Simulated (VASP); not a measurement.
# Pt3Au (Fm-3m) in VASP: single point with PBE

Aim: the single point of Pt3Au with PBE.

Program: VASP 6.6.1. These are calculated values, not measurements. Logs are shortened: lines on timing, memory, paths and dates and some standing lists are left out, and cuts for length are marked.

## (1) The cell of the first run

It takes space group Fm-3m (No. 225, cubic). Conventional cell: a = 6.675 Å, b = 6.675 Å, c = 6.675 Å, α = 90.00°, β = 90.00°, γ = 90.00°. Pt (site symmetry -43m) has 10 Pt at 2.89 to 3.34 Å and 4 Au at 2.89 Å within 3.8 Å. Pt (site symmetry m-3m) has 8 Pt at 2.89 Å and 6 Au at 3.34 Å within 3.8 Å. Au (site symmetry m-3m) has 14 Pt at 2.89 to 3.34 Å within 3.8 Å.

## (2) Single point, PBE

Input file INCAR:

```
ALGO = Normal
EDIFF = 1E-6
ENCUT = 500
GGA = PE
GGA_COMPAT = F
ISIF = 2
ISMEAR = 0
LASPH = T
LCHARG = F
LREAL = F
LWAVE = F
NBANDS = 28
NELM = 120
PREC = Accurate
SIGMA = 0.0315
```

Input file KPOINTS:

```
k-points
0
Gamma
  9 9 9
```

Input file POSCAR:

```
Pt3Au
1.0
    0.0000000000      3.3376820000      3.3376820000
    3.3376820000      0.0000000000      3.3376820000
    3.3376820000      3.3376820000      0.0000000000
Pt Au
3 1
Direct
    0.2500000000      0.2500000000      0.2500000000
    0.7500000000      0.7500000000      0.7500000000
    0.5000000000      0.5000000000      0.5000000000
    0.0000000000      0.0000000000      0.0000000000
```

Potentials or basis: VASP PAW PBE potentials, release 64 (Pt, Au).

Started as:

```sh
$ cat potpaw_PBE.64/Pt/POTCAR potpaw_PBE.64/Au/POTCAR > POTCAR
$ mpirun -np 1 vasp_std > vasp.out
```

OUTCAR:

```text
EDIFF = 1E-6
   ENCUT = 500
   GGA = PE
   ISIF = 2
   ISMEAR = 0
   LASPH = T
   LREAL = F
   NELM = 120
   PREC = Accurate

 ion  position               nearest neighbor table
   1  0.250  0.250  0.250-   4 2.89   4 2.89   4 2.89   3 2.89   3 2.89   3 2.89   4 2.89   3 2.89
                             2 3.34   2 3.34   2 3.34   2 3.34   2 3.34   2 3.34
   2  0.750  0.750  0.750-   3 2.89   3 2.89   3 2.89   4 2.89   4 2.89   4 2.89   4 2.89   3 2.89
                             1 3.34   1 3.34   1 3.34   1 3.34   1 3.34   1 3.34
   3  0.500  0.500  0.500-   1 2.89   1 2.89   1 2.89   2 2.89   2 2.89   2 2.89   2 2.89   1 2.89
                             4 3.34   4 3.34   4 3.34   4 3.34   4 3.34   4 3.34
   4  0.000  0.000  0.000-   2 2.89   2 2.89   2 2.89   1 2.89   1 2.89   1 2.89   2 2.89   1 2.89
                             3 3.34   3 3.34   3 3.34   3 3.34   3 3.34   3 3.34

  LATTYP: Found a face centered cubic cell.
 ALAT       =     6.6753640000

  Lattice vectors:

 A1 = (   0.0000000000,   3.3376820000,   3.3376820000)
 A2 = (   3.3376820000,   0.0000000000,   3.3376820000)
 A3 = (   3.3376820000,   3.3376820000,   0.0000000000)

Analysis of symmetry for initial positions (statically):
=====================================================================
 Subroutine PRICEL returns:
 Original cell was already a primitive cell.

 Routine SETGRP: Setting up the symmetry group for a
 face centered cubic supercell.

 Subroutine GETGRP returns: Found 48 space group operations
 (whereof 48 operations were pure point group operations)
 out of a pool of 48 trial point group operations.

The static configuration has the point symmetry O_h .

Analysis of symmetry for dynamics (positions and initial velocities):
=====================================================================
 Subroutine PRICEL returns:
 Original cell was already a primitive cell.

 Routine SETGRP: Setting up the symmetry group for a
 face centered cubic supercell.

 Subroutine GETGRP returns: Found 48 space group operations
 (whereof 48 operations were pure point group operations)
 out of a pool of 48 trial point group operations.

The dynamic configuration has the point symmetry O_h .

 Subroutine INISYM returns: Found 48 space group operations
 (whereof 48 operations are pure point group operations),
 and found     1 'primitive' translations

----------------------------------------------------------------------------------------

                                     Primitive cell
[... 95 lines left out ...]
   EDIFF  = 0.1E-05   stopping-criterion for ELM
   LREAL  =      F    real-space projection
   EDIFFG = 0.1E-04   stopping-criterion for IOM
   NSW    =      0    number of steps for IOM
   IBRION =     -1    ionic relax: 0-MD 1-quasi-New 2-CG
   NFREE  =      0    steps in history (QN), initial steepest desc. (CG)
   ISIF   =      2    stress and relaxation
   ISYM   =      2    0-nonsym 1-usesym 2-fastsym
   POTIM  = 0.5000    time-step for ionic-motion
   TEBEG  =    0.0;   TEEND  =   0.0 temperature during run
   PSTRESS=    0.0 pullay stress
   NELECT =      41.0000    total number of electrons
   NUPDOWN=      -1.0000    fix difference up-down
   EMIN   =  10.00;   EMAX   =-10.00  energy-range for DOS
   EFERMI =   0.00;   METHOD = LEGACY
   ISMEAR =     0;   SIGMA  =   0.03  broadening in eV -4-tet -1-fermi 0-gaus
   EFERMI_NEDOS =   21; number of points for ismear=-14 and -15
   IALGO  =     38    algorithm
   IMIX   =      4    mixing-type and parameters
     AMIX     =   0.40;   BMIX     =  1.00
     AMIX_MAG =   1.60;   BMIX_MAG =  1.00
  volume/ion in A,a.u.               =      18.59       125.46
  Fermi-wavevector in a.u.,A,eV,Ry     =   1.342398  2.536764 24.518124  1.802031
  Thomas-Fermi vector in A             =   2.470555
   LORBIT       =      0    0 simple, 1 ext, 2 COOP (PROOUT), +10 PAW based schemes
   GGA     = PE    functional components
   LHFCALC =     F    Hartree Fock is set to
   AEXX    =    0.0000 exact exchange contribution
   IVDW    =     0    specifies the selected vdW correction
   LEPSILON=     F    determine dielectric tensor
   LRPA    =     F    only Hartree local field effects (RPA)
 non-spin polarized calculation
 Gauss-broadening in eV      SIGMA  =   0.03
  energy-cutoff  :      500.00
  volume of cell :       74.36
 maximum number of plane-waves:      1917
   NGX = 17   NGY = 17   NGZ = 17

 number of electron      41.0000000 magnetization

 Free energy of the ion-electron system (eV)
  ---------------------------------------------------
  ext. energy  EPLUGINS =         0.00000000
  ---------------------------------------------------
  free energy    TOTEN  =       -20.33522508 eV

  energy without entropy =      -20.33215326  energy(sigma->0) =      -20.33368917

 E-fermi :   7.5548     XC(G=0): -12.2383

 val. band max:        7.5498793754   @ k =  -0.3333   0.1111   0.0000
 cond. band min:       7.5646894191   @ k =  -0.3333   0.4444   0.2222
 fundamental gap:      0.0148100437
 Fermi energy:         7.5547665528

 k-point     1 :       0.0000    0.0000    0.0000
  band No.  band energies     occupation
      1      -0.5085      2.00000
      2       2.6019      2.00000
      3       2.6019      2.00000
      4       3.5029      2.00000
      5       3.5029      2.00000
      6       3.5029      2.00000
[... 733 lines left out ...]
     27      20.4191      0.00000
     28      20.4983      0.00000

 [... further k-points ...]

------------------------ aborting loop because EDIFF is reached ----------------------------------------

  FORCE on cell =-STRESS in cart. coord.  units (eV):
  Direction    XX          YY          ZZ          XY          YZ          ZX
  --------------------------------------------------------------------------------------
  -------------------------------------------------------------------------------------
  Total       -9.0217511     -9.0217511     -9.0217511      0.0000000      0.0000000      0.0000000
  in kB     -194.3732786   -194.3732786   -194.3732786      0.0000000      0.0000000      0.0000000
  external PRESSURE =    -194.3732786 kB  Pullay stress =       0.0000000 kB

 VOLUME and BASIS-vectors are now :
 -----------------------------------------------------------------------------
  energy-cutoff  :      500.00
  volume of cell :       74.36
      direct lattice vectors                 reciprocal lattice vectors
     0.000000000  3.337682000  3.337682000    -0.149804565  0.149804565  0.149804565
     3.337682000  0.000000000  3.337682000     0.149804565 -0.149804565  0.149804565
     3.337682000  3.337682000  0.000000000     0.149804565  0.149804565 -0.149804565

 POSITION                                       TOTAL-FORCE (eV/Angst)
 -----------------------------------------------------------------------------------
      1.66884      1.66884      1.66884         0.000000      0.000000      0.000000
      5.00652      5.00652      5.00652        -0.000000     -0.000000     -0.000000
      3.33768      3.33768      3.33768         0.000000      0.000000      0.000000
      0.00000      0.00000      0.00000         0.000000      0.000000      0.000000
 -----------------------------------------------------------------------------------
    total drift:                                0.000000      0.000000      0.000000

  FREE ENERGIE OF THE ION-ELECTRON SYSTEM (eV)
  ---------------------------------------------------
  free  energy   TOTEN  =       -20.3352250821 eV

  energy  without entropy=      -20.3321532586  energy(sigma->0) =      -20.33368917
```

Wall time 55 s (1 thread of Intel Xeon (Emerald Rapids), shared host); peak memory 0.24 GiB.

Results:

```
Free energy            : -20.3352 eV
Pressure               : -19.4 GPa
Band gap on the k mesh : zero (an odd number of electrons rules out a gap without spin polarisation)
```

Levels at points of the mesh, in eV from the Fermi level:
| k point | band 18 | band 19 | band 20 | band 21 | band 22 | band 23 | band 24 | band 25 |
| --- | --- | --- | --- | --- | --- | --- | --- | --- |
| (0.00, 0.00, 0.00) | -0.44 | 0.06 | 0.06 | 0.06 | 3.59 | 4.09 | 7.16 | 7.16 |

Caveat: the cell stands under tension; spin-orbit coupling is left out, which moves the levels of the heavy elements.
